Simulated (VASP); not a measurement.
# Hf in VASP: single point with PBEsol+D4

Aim: the single point of Hf with PBEsol+D4.

All numbers are computed with VASP 6.6.1; they aren't measurements. Logs are shortened: lines on timing, memory, paths and dates and some standing lists are left out, and cuts for length are marked.

### 1 The cell of the first run

The cell holds a slab with vacuum, 3 atoms: a = 3.131 Å, b = 3.131 Å, c = 25.015 Å, α = 90.00°, β = 90.00°, γ = 120.00°.

### 2 Single point, PBEsol+D4

INCAR

```
SYSTEM = Hf
PREC = Accurate
ENCUT = 400
EDIFF = 1E-6
ISMEAR = 1
SIGMA = 0.1
LREAL = .False.
LASPH = .True.
NELM = 120
ALGO = Normal
ISIF = 2
LWAVE = .False.
LCHARG = .False.
LDIPOL = .True.
IDIPOL = 3
DIPOL = 0.5 0.5 0.376
GGA = PS
IVDW = 13
NBANDS = 22
GGA_COMPAT = .False.
NELMDL = -8
```

KPOINTS

```
regular mesh
0
Gamma
  12 12 1
  0 0 0
```

POSCAR

```
Hf
1.0
    3.1307378103      0.0000000000      0.0000000000
   -1.5653689052      2.7112984763      0.0000000000
    0.0000000000      0.0000000000     25.0152403944
Hf
3
Direct
    0.6666666667      0.3333333333      0.2798294116
    0.3333333333      0.6666666667      0.3734468869
    0.6666666667      0.3333333333      0.4755344550
```

Potentials or basis: VASP PAW PBE potentials, release 64 (Hf_pv).

Command:

```console
$ cat potpaw_PBE.64/Hf_pv/POTCAR > POTCAR
$ mpirun -np 1 vasp_std > vasp.out
```

OUTCAR:

```text
SYSTEM = Hf
   PREC = Accurate
   ENCUT = 400
   EDIFF = 1E-6
   ISMEAR = 1
   LREAL = .False.
   LASPH = .True.
   NELM = 120
   ISIF = 2
   GGA = PS
   IVDW = 13
   NELMDL = -8

 ion  position               nearest neighbor table
   1  0.667  0.333  0.280-   2 2.96   2 2.96   2 2.96
   2  0.333  0.667  0.373-   1 2.96   1 2.96   1 2.96   3 3.13   3 3.13   3 3.13
   3  0.667  0.333  0.476-   2 3.13   2 3.13   2 3.13

  LATTYP: Found a hexagonal cell.
 ALAT       =     3.1307378103
 C/A-ratio  =     7.9902061144

  Lattice vectors:

 A1 = (   3.1307378103,   0.0000000000,   0.0000000000)
 A2 = (  -1.5653689052,   2.7112984763,   0.0000000000)
 A3 = (   0.0000000000,   0.0000000000,  25.0152403944)

Analysis of symmetry for initial positions (statically):
=====================================================================
 Subroutine PRICEL returns:
 Original cell was already a primitive cell.

 Routine SETGRP: Setting up the symmetry group for a
 hexagonal supercell.

 Subroutine GETGRP returns: Found  6 space group operations
 (whereof  6 operations were pure point group operations)
 out of a pool of 24 trial point group operations.

The static configuration has the point symmetry C_3v.

Analysis of symmetry for dynamics (positions and initial velocities):
=====================================================================
 Subroutine PRICEL returns:
 Original cell was already a primitive cell.

 Routine SETGRP: Setting up the symmetry group for a
 hexagonal supercell.

 Subroutine GETGRP returns: Found  6 space group operations
 (whereof  6 operations were pure point group operations)
 out of a pool of 24 trial point group operations.

The dynamic configuration has the point symmetry C_3v.

 Subroutine INISYM returns: Found  6 space group operations
 (whereof  6 operations are pure point group operations),
 and found     1 'primitive' translations

----------------------------------------------------------------------------------------

                                     Primitive cell

  volume of cell :     212.3385

  direct lattice vectors                    reciprocal lattice vectors
     3.130737810  0.000000000  0.000000000     0.319413525  0.184413485  0.000000000
[... 82 lines left out ...]
   EDIFF  = 0.1E-05   stopping-criterion for ELM
   LREAL  =      F    real-space projection
   EDIFFG = 0.1E-04   stopping-criterion for IOM
   NSW    =      0    number of steps for IOM
   IBRION =     -1    ionic relax: 0-MD 1-quasi-New 2-CG
   NFREE  =      0    steps in history (QN), initial steepest desc. (CG)
   ISIF   =      2    stress and relaxation
   ISYM   =      2    0-nonsym 1-usesym 2-fastsym
   POTIM  = 0.5000    time-step for ionic-motion
   TEBEG  =    0.0;   TEEND  =   0.0 temperature during run
   PSTRESS=    0.0 pullay stress
   NELECT =      30.0000    total number of electrons
   NUPDOWN=      -1.0000    fix difference up-down
   EMIN   =  10.00;   EMAX   =-10.00  energy-range for DOS
   EFERMI =   0.00;   METHOD = LEGACY
   ISMEAR =     1;   SIGMA  =   0.10  broadening in eV -4-tet -1-fermi 0-gaus
   EFERMI_NEDOS =   21; number of points for ismear=-14 and -15
   IALGO  =     38    algorithm
   IMIX   =      4    mixing-type and parameters
     AMIX     =   0.40;   BMIX     =  1.00
     AMIX_MAG =   1.60;   BMIX_MAG =  1.00
  volume/ion in A,a.u.               =      70.78       477.64
  Fermi-wavevector in a.u.,A,eV,Ry     =   0.852653  1.611281  9.891670  0.727017
  Thomas-Fermi vector in A             =   1.968974
   LORBIT       =      0    0 simple, 1 ext, 2 COOP (PROOUT), +10 PAW based schemes
   GGA     = PS    functional components
   LHFCALC =     F    Hartree Fock is set to
   AEXX    =    0.0000 exact exchange contribution
   IVDW    =    13    specifies the selected vdW correction
   LEPSILON=     F    determine dielectric tensor
   LRPA    =     F    only Hartree local field effects (RPA)
 non-spin polarized calculation
 Methfessel and Paxton  Order N= 1 SIGMA  =   0.10
  energy-cutoff  :      400.00
  volume of cell :      212.34
 maximum number of plane-waves:      3883
   NGX = 11   NGY = 11   NGZ = 81

 dipolmoment           0.000000      0.000000      0.007381 electrons x Angstroem

 number of electron      29.9999993 magnetization

 dipolmoment           0.000000      0.000000     -0.005972 electrons x Angstroem

 Free energy of the ion-electron system (eV)
  ---------------------------------------------------
  ext. energy  EPLUGINS =         0.00000000
  ---------------------------------------------------
  free energy    TOTEN  =       -29.40476994 eV

  energy without entropy =      -29.40389994  energy(sigma->0) =      -29.40447994

 E-fermi :  -1.4212     XC(G=0):  -4.3141

 val. band max:       -1.4214798135   @ k =   0.4167   0.0833   0.0000
 cond. band min:      -1.4182153373   @ k =   0.4167   0.0000   0.0000
 fundamental gap:      0.0032644762
 Fermi energy:        -1.4212067057

 k-point     1 :       0.0000    0.0000    0.0000
  band No.  band energies     occupation
      1     -32.3109      2.00000
      2     -32.1249      2.00000
      3     -31.6525      2.00000
      4     -31.6525      2.00000
      5     -31.5700      2.00000
      6     -31.5700      2.00000
[... 464 lines left out ...]
     21       2.4427      0.00000
     22       2.9486      0.00000

------------------------ aborting loop because EDIFF is reached ----------------------------------------

 vacuum level on the upper side and lower side of the slab       (xc-potential included)        -0.165         0.055

  DFT-D4 for vdW energy calculation

  Edisp (eV):   -0.23396

  FORCE on cell =-STRESS in cart. coord.  units (eV):
  Direction    XX          YY          ZZ          XY          YZ          ZX
  --------------------------------------------------------------------------------------
  -------------------------------------------------------------------------------------
  Total      -2.03880    -2.03880    -0.61773     0.00000     0.00000     0.00000
  in kB     -15.38353   -15.38353    -4.66103     0.00000     0.00000     0.00000
  external pressure =      -11.81 kB  Pullay stress =        0.00 kB

 VOLUME and BASIS-vectors are now :
 -----------------------------------------------------------------------------
  energy-cutoff  :      400.00
  volume of cell :      212.34
      direct lattice vectors                 reciprocal lattice vectors
     3.130737810  0.000000000  0.000000000     0.319413525  0.184413485  0.000000000
    -1.565368905  2.711298476  0.000000000     0.000000000  0.368826969  0.000000000
     0.000000000  0.000000000 25.015240394     0.000000000  0.000000000  0.039975630

 POSITION                                       TOTAL-FORCE (eV/Angst)
 -----------------------------------------------------------------------------------
      1.56537      0.90377      7.00000         0.000000     -0.000000     -0.256973
     -0.00000      1.80753      9.34186         0.000000      0.000000      0.721912
      1.56537      0.90377     11.89561        -0.000000      0.000000     -0.464938
 -----------------------------------------------------------------------------------
    total drift:                               -0.000000      0.000000     -0.001001

  FREE ENERGIE OF THE ION-ELECTRON SYSTEM (eV)
  ---------------------------------------------------
  free  energy   TOTEN  =       -29.6387328437 eV

  energy  without entropy=      -29.6378628404  energy(sigma->0) =      -29.63844284

 vacuum level on the upper side and lower side of the slab         2.717         2.892
```

stdout:

```text
POSCAR found type information on POSCAR Hf
 POSCAR found :  1 types and       3 ions
 scaLAPACK will be used
 -----------------------------------------------------------------------------
|                                                                             |
|                                                                             |
|     You enforced a specific xc type in the INCAR file but a different       |
|     I HOPE YOU KNOW WHAT YOU ARE DOING!                                     |
|                                                                             |
 -----------------------------------------------------------------------------

 LDA part: xc-table for (Slater+PW92), standard interpolation
 POSCAR, INCAR and KPOINTS ok, starting setup
 FFT: planning ... GRIDC
 FFT: planning ... GRID_SOFT
 FFT: planning ... GRID
 WAVECAR not read
 entering main loop
```

Run time: 1.9 min. Hardware: 1 thread of Intel Xeon 8481C, shared host; peak memory 0.25 GiB.

What came out:

| Quantity | Value |
| --- | --- |
| Free energy | -29.6387 eV |
| Largest force | 0.722 eV/Å |
| Band gap on the k mesh | zero (bands 15 and 16 overlap by 1.07 eV) |
| Dispersion energy per atom | -0.078 eV |

Forces on the atoms (eV/Å):
```
Hf   0.000  0.000 -0.257
Hf   0.000  0.000  0.722
Hf   0.000  0.000 -0.465
```

Levels at points of the mesh, in eV from the Fermi level:
| k point | band 11 | band 12 | band 13 | band 14 | band 15 | band 16 | band 17 | band 18 | band 19 | band 20 |
| --- | --- | --- | --- | --- | --- | --- | --- | --- | --- | --- |
| (0.00, 0.00, 0.00) | -5.31 | -4.03 | -0.16 | -0.03 | 0.69 | 1.21 | 1.21 | 1.33 | 1.33 | 1.55 |
| (0.50, 0.00, 0.00) | -3.10 | -2.70 | -1.52 | -1.14 | 0.05 | 0.91 | 1.45 | 1.58 | 1.77 | 3.10 |

Caveat: the PAW data sets were made with another functional, which shifts forces and pressure a little; spin-orbit coupling is left out, which moves the levels of the heavy elements.
